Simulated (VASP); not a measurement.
Input of a VASP 6.6.1 run:

File INCAR:

```
SYSTEM = P2Ir2O7
ALGO     = Normal         ! electronic algorithm
EDIFF    = 1E-6           ! SCF threshold, eV
ENCUT    = 520            ! plane-wave cutoff, eV
GGA      = PE             ! functional
GGA_COMPAT= .FALSE.      
ISIF     = 2              ! what is computed and relaxed
ISMEAR   = -1             ! smearing method
LASPH    = .TRUE.         ! aspherical terms in the spheres
LCHARG   = .TRUE.         ! write CHGCAR
LELF     = .TRUE.         ! ELF
LREAL    = .FALSE.        ! projectors in reciprocal space
LVHAR    = .TRUE.       
LWAVE    = .FALSE.        ! write WAVECAR
NBANDS   = 54             ! bands
NELM     = 120            ! most SCF steps
NELMDL   = -8           
PREC     = Accurate       ! precision mode
SIGMA    = 0.05           ! smearing width, eV
```

The input KPOINTS:

```
k-points
0
G
  3 3 1
  0 0 0
```

POSCAR

```
P2Ir2O7
1.0
    5.3460120000      0.0000000000      0.0000000000
    0.7790520000      4.6467280000      0.0000000000
    0.0000000000      0.0000000000     14.4542930000
O Ir P
7 2 2
Direct
    0.8456462973      0.1548173252      0.2402399758
    0.0950141265      0.3200419736      0.0508121705
    0.4318978824      0.8536987747      0.1975284436
    0.8703279825      0.7523915753      0.1126224576
    0.1689567014      0.4085586675      0.2561944745
    0.3154106211      0.8039155724      0.0392225341
    0.5090209721      0.2811285705      0.0930214989
    0.4160633195      0.7216867439      0.3420881257
    0.2201797857      0.5338362822      0.1155599240
    1.0178060766      0.2355715678      0.3229676471
    0.6452820802      0.9736272491      0.1400455214
```

Potentials or basis: VASP PAW PBE potentials, release 64 (O, Ir_sv_GW, P).

Run with:

```sh
$ cat potpaw_PBE.64/O/POTCAR potpaw_PBE.64/Ir_sv_GW/POTCAR potpaw_PBE.64/P/POTCAR > POTCAR
$ mpirun -np 1 vasp_std > vasp.out
```

(1) What does it give for the band gap on the k mesh?

(2) Estimate the largest force.

Results:

(1) zero (bands 43 and 44 overlap by 0.01 eV).

(2) 9.778 eV/Å.

Caveat: the k points lie up to 0.45 Å⁻¹ apart; there is no dipole correction, which matters where the two faces differ; spin-orbit coupling is left out, which moves the levels of the heavy elements.

Run time: the PBE single point behind this (11 atoms in its input) took 8.4 min of wall time on one MPI rank of Intel Xeon Platinum 8259CL (Skylake/Cascade Lake). The host was shared, so the time is rough.
